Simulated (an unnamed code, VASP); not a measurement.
# One calculation of MgO, two programs

Contents of INCAR:

```
ALGO = Normal
EDIFF = 1E-6
ENCUT = 600
GGA = PS
GGA_COMPAT = False
ISIF = 2
ISMEAR = 0
LASPH = True
LCHARG = False
LREAL = False
LWAVE = False
NBANDS = 16
NELM = 120
PREC = Accurate
SIGMA = 0.1
```

Contents of KPOINTS:

```
k-points
0
Gamma
  6 6 4
```

Contents of POSCAR:

```
MgO
1.0
    3.7720157168      0.0000000000      0.0000000000
   -1.8860078584      3.2666614342      0.0000000000
    0.0000000000      0.0000000000      5.9299107453
Mg O
2 2
Direct
    0.6666666700      0.3333333300      0.4986615200
    0.3333333300      0.6666666700      0.9986615200
    0.6666666700      0.3333333300      0.8862384800
    0.3333333300      0.6666666700      0.3862384800
```

Input for the unnamed code:

```yaml
crystal:
  lattice:
    - [3.7720157168, 0.0, 0.0]
    - [-1.8860078584, 3.2666614342, 0.0]
    - [0.0, 0.0, 5.9299107453]
  atoms:
    - { symbol: Mg, position: [0.66666667, 0.33333333, 0.49866152] }
    - { symbol: Mg, position: [0.33333333, 0.66666667, 0.99866152] }
    - { symbol: O, position: [0.66666667, 0.33333333, 0.88623848] }
    - { symbol: O, position: [0.33333333, 0.66666667, 0.38623848] }
basis:
  ecutwfc: 420
kpoints:
  mp_grid: { grid: [6, 6, 4] }
hamiltonian:
  xc: pbesol
scf:
  occupations: { method: gaussian, width: 0.1 }
output:
  forces: true
  stress: true
  eigenvalues: true
```

Alike in both runs: task single point; functional PBEsol; k mesh 6 × 6 × 4; occupations gaussian, width 0.1 eV; no spin polarisation.

|  | VASP | unnamed code |
| --- | --- | --- |
| version | VASP 6.6.1 | unnamed code |
| potentials or method | VASP PAW PBE potentials, release 64 (Mg, O), cutoff 600 eV | scalar-relativistic, plane waves, PAW |
| valence electrons in the cell | 16 | 32 |

```csv
,VASP,unnamed code,unnamed code less VASP
gap on the k mesh at the Fermi level (eV),1.56,1.57,+0.008
least direct gap on the mesh (eV),1.56,1.57,+0.008
pressure (GPa),-22.0,-21.6,+0.36
"traceless stress, the component that is largest in VASP (GPa)",0.85,0.82,-0.031
rms of the force components (eV/Å),0.049,0.049,-0.0003
```

VASP's potentials were made for PBE, not for PBEsol. Atom by atom the forces differ by 0.000 eV/Å (rms over components). VASP's potentials hold 16 valence electrons a cell and the unnamed code's 32, so a difference there can come from the potentials and not from the codes.
